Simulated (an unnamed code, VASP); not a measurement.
## Two plane-wave programs on ScGa3N2

```
CELL_PARAMETERS angstrom
3.92950 0.00000 0.00000
0.00000 3.92950 0.00000
0.00000 0.00000 6.92546
ATOMIC_POSITIONS crystal
Sc 0.50000 0.50000 0.61487
Ga 0.00000 0.50000 0.23090
Ga 0.50000 0.00000 0.23090
Ga 0.00000 0.00000 0.94706
N 0.00000 0.50000 0.50483
N 0.50000 0.00000 0.50483
```

Alike in both runs: functional PBE; k mesh 10 × 10 × 6; occupations gaussian, width 0.1 eV; no spin polarisation.

The unnamed code relaxed the structure, and its values are those at the end. VASP's run is a single point on that final structure, the one shown.

|  | VASP | unnamed code |
| --- | --- | --- |
| version | VASP 6.6.1 | unnamed code |
| potentials or method | VASP PAW PBE potentials, release 64 (Sc_sv, Ga_d, N) | scalar-relativistic, plane waves, PAW |
| plane-wave cutoff (eV) | 520 | 420 |
| valence electrons in the cell | 60 | 60 |

|  | VASP | unnamed code | unnamed code less VASP |
| --- | --- | --- | --- |
| gap on the k mesh at the Fermi level (eV) | none | none | - |
| pressure (GPa) | 0.2 | 0.0 | -0.23 |
| rms of the force components (eV/Å) | 0.023 | 0.002 | -0.0206 |

A gap of «none» marks a metal or a gap that the smearing closes.

How long it took:

- unnamed code: 84 s of wall time on 1 thread of an Intel Xeon 6975P-C (Granite Rapids), started by `dft run input.yaml --threads 1 --pin off --max-ram 2560MiB --backend cpu --events-out ev --progress --plain --runs-dir out`.

Each run was timed once on a host shared with other jobs, which can slow it. The unnamed code's time covers its whole relaxation, of 5 steps. The unnamed code was a development build.
